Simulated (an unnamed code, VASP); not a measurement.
**Fe in VASP and in the unnamed code**

Contents of INCAR:

```
PREC = Accurate
ENCUT = 600
EDIFF = 1E-6
ISMEAR = -1
SIGMA = 0.1
LREAL = False
LASPH = True
NELM = 80
ALGO = Normal
ISIF = 3
LWAVE = False
LCHARG = False
IBRION = 2
NSW = 80
EDIFFG = -0.01
```

The input KPOINTS:

```
regular mesh
0
Gamma
  6 6 6
```

The input POSCAR:

```
Fe
1.0
    4.5502851155      0.0000000000      0.0000000000
    0.0000000000      4.5502851155      0.0000000000
    0.0000000000      0.0000000000      4.5502851155
Fe
8
Direct
    0.0000000000      0.0000000000      0.0000000000
    0.5000000000      0.5000000000      0.5000000000
    0.2500000000      0.0000000000      0.5000000000
    0.7500000000      0.0000000000      0.5000000000
    0.5000000000      0.2500000000      0.0000000000
    0.5000000000      0.7500000000      0.0000000000
    0.0000000000      0.5000000000      0.2500000000
    0.0000000000      0.5000000000      0.7500000000
```

Input for the unnamed code:

```yaml
crystal:
  lattice:
    - [4.5502851155, 0.0, 0.0]
    - [0.0, 4.5502851155, 0.0]
    - [0.0, 0.0, 4.5502851155]
  atoms:
    - { symbol: Fe, position: [0.0, 0.0, 0.0] }
    - { symbol: Fe, position: [0.5, 0.5, 0.5] }
    - { symbol: Fe, position: [0.25, 0.0, 0.5] }
    - { symbol: Fe, position: [0.75, 0.0, 0.5] }
    - { symbol: Fe, position: [0.5, 0.25, 0.0] }
    - { symbol: Fe, position: [0.5, 0.75, 0.0] }
    - { symbol: Fe, position: [0.0, 0.5, 0.25] }
    - { symbol: Fe, position: [0.0, 0.5, 0.75] }
hamiltonian:
  xc: lda
  pseudopotentials:
    kind: paw
    paw:
      Fe: "pseudopotentials/Fe.paw"
basis:
  ecutwfc: 420
  fft_grid_basis: typed
kpoints:
  mp_grid: { grid: [6, 6, 6], shift: [0, 0, 0] }
magnetization:
  spin_polarized: false
scf:
  occupations: { method: fermi_dirac, width: 0.1 }
relax:
  max_steps: 60
  f_tol: 0.01
  cell: {}
```

Alike in both runs: task relaxation of cell and atoms; functional LDA; k mesh 6 × 6 × 6; occupations fermi-dirac, width 0.1 eV; no spin polarisation.

|  | VASP | unnamed code |
| --- | --- | --- |
| version | VASP 6.6.1 | unnamed code |
| potentials or method | VASP PAW LDA potentials, release 64 (Fe), cutoff 600 eV | plane waves (420 eV) with PAW, scalar-relativistic |
| valence electrons in the cell | 64 | 128 |

The unnamed code gave:

| Property | Result |
| --- | --- |
| relaxed volume (Å³/atom) | 9.81 |
| relaxed length of the cell vector where the two differ most in proportion (Å) | 4.281 |

Q: What did VASP give for the same quantities?

A: Relaxed volume (Å³/atom): 9.79; relaxed length of the cell vector where the two differ most in proportion (Å): 4.278.

The unnamed code warns that its potentials were made for another functional, while VASP's fit it. LDA's correlation is that of Perdew and Zunger in VASP and of Perdew and Wang (1992) in the unnamed code. VASP's potentials hold 64 valence electrons a cell and the unnamed code's 128, so a difference there can come from the potentials and not from the codes.

Noted on VASP's run: the volume moved by over 15 %.
